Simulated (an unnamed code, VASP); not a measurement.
**HfCd2 in VASP and in the unnamed code**

INCAR

```
SYSTEM = HfCd2
PREC = Accurate
ENCUT = 500
EDIFF = 1E-6
ISMEAR = 0
SIGMA = 0.1
LREAL = .FALSE.
LASPH = .TRUE.
NELM = 120
ALGO = Normal
ISIF = 2
LWAVE = .FALSE.
LCHARG = .FALSE.
GGA = PE
NBANDS = 43
GGA_COMPAT = .FALSE.
```

KPOINTS

```
regular mesh
0
G
  4 4 4
  0 0 0
```

File POSCAR:

```
HfCd2
1.0
    4.3371303249      0.0000000000      0.0000000000
    0.0000000000      4.3371303249      0.0000000000
    0.0000000000      0.0000000000      6.6176004030
Hf Cd
2 4
Direct
    0.0000000000      0.5000000000      0.7000000000
    0.5000000000      0.0000000000      0.3000000000
    0.0000000000      0.0000000000      0.0000000000
    0.5000000000      0.5000000000      0.0000000000
    0.0000000000      0.5000000000      0.2700000000
    0.5000000000      0.0000000000      0.7300000000
```

Input for the unnamed code:

```yaml
crystal:
  lattice:
    - [4.3371303249, 0.0, 0.0]
    - [0.0, 4.3371303249, 0.0]
    - [0.0, 0.0, 6.617600403]
  atoms:
    - { symbol: Hf, position: [0.0, 0.5, 0.7] }
    - { symbol: Hf, position: [0.5, 0.0, 0.3] }
    - { symbol: Cd, position: [0.0, 0.0, 0.0] }
    - { symbol: Cd, position: [0.5, 0.5, 0.0] }
    - { symbol: Cd, position: [0.0, 0.5, 0.27] }
    - { symbol: Cd, position: [0.5, 0.0, 0.73] }
basis:
  ecutwfc: 420
kpoints:
  mp_grid: { grid: [4, 4, 4] }
hamiltonian:
  xc: pbe
scf:
  occupations: { method: gaussian, width: 0.1 }
  lower_state_search: "off"
output:
  forces: true
  stress: true
  eigenvalues: true
```

Alike in both runs: task single point; functional PBE; k mesh 4 × 4 × 4; occupations gaussian, width 0.1 eV; no spin polarisation.

|  | VASP | unnamed code |
| --- | --- | --- |
| version | VASP 6.6.1 | unnamed code |
| potentials or method | VASP PAW PBE potentials, release 64 (Hf_pv, Cd) | scalar-relativistic, plane waves, PAW |
| plane-wave cutoff (eV) | 500 | 420 |
| valence electrons in the cell | 68 | 132 |

|  | VASP | unnamed code | unnamed code less VASP |
| --- | --- | --- | --- |
| gap on the k mesh at the Fermi level (eV) | none | none | - |
| pressure (GPa) | 8.6 | 8.5 | -0.16 |
| traceless stress, the component that is largest in VASP (GPa) | 4.37 | 4.43 | +0.067 |
| rms of the force components (eV/Å) | 0.458 | 0.446 | -0.0121 |

Atom by atom the forces differ by 0.024 eV/Å (rms over components). A gap of «none» marks a metal or a gap that the smearing closes. With one functional, cell and mesh, what is left measures potentials, basis and numerics. VASP's potentials hold 68 valence electrons a cell and the unnamed code's 132, so a difference there can come from the potentials and not from the codes.

The k mesh is coarse, so the values compare programs but aren't converged. Spin-orbit coupling is off throughout.

Cost of the runs:

|  | VASP | unnamed code |
| --- | --- | --- |
| wall time | not given | 13 s |
| run on | 1 core | 1 thread |
| processor | AMD EPYC 9R45 (Zen 5) | Arm Neoverse V1 |
| launch command | `mpirun -np 1 vasp_std > vasp.out` | `dft run input.yaml --threads 1 --pin off --max-ram 2560MiB --backend cpu --events-out ev --progress --plain --runs-dir out` |

Each run was timed once on a shared host, so it is rough. A time includes anything else that the run computed. The unnamed code was a development build. These times show the scale of the cost.
